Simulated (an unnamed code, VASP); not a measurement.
**Two plane-wave programs on Zn2SiN2**

```
CELL_PARAMETERS angstrom
5.01267 0.00000 0.00000
-2.50633 4.34110 0.00000
0.00000 0.00000 3.57834
ATOMIC_POSITIONS crystal
Zn 0.33333 0.66667 0.50000
Zn 0.66667 0.33333 0.50000
Si 0.00000 0.00000 0.50000
N 0.33333 0.66667 0.00000
N 0.66667 0.33333 0.00000
```

Alike in both runs: functional PBE; k mesh 6 × 6 × 4; occupations gaussian, width 0.1 eV; no spin polarisation.

The unnamed code relaxed the structure, and its values are those at the end. VASP's run is a single point on that final structure, the one shown.

```csv
,VASP,unnamed code
version,VASP 6.6.1,unnamed code
potentials or method,"VASP PAW PBE potentials, release 64 (Zn, Si, N)","scalar-relativistic, plane waves, PAW"
plane-wave cutoff (eV),600,420
valence electrons in the cell,38,38
```

The unnamed code gave:

| Item | Value |
| --- | --- |
| gap on the k mesh at the Fermi level (eV) | none |
| pressure (GPa) | 0.2 |

Which values does VASP return?

gap on the k mesh at the Fermi level (eV): none; pressure (GPa): 0.8.

A gap of «none» marks a metal or a gap that the smearing closes.

The k mesh is coarse, so the values compare programs but aren't converged.

How long it took:

- unnamed code: 35 s of wall time on 1 thread of an Arm Neoverse V2, started by `dft run input.yaml --threads 1 --pin off --max-ram 2560MiB --backend cpu --events-out ev --progress --plain --runs-dir out`.

Each time is that of a single run on a shared host, so it is rough. The unnamed code's time covers its whole relaxation, of 14 steps. The unnamed code was a development build. These times show the scale of the cost.
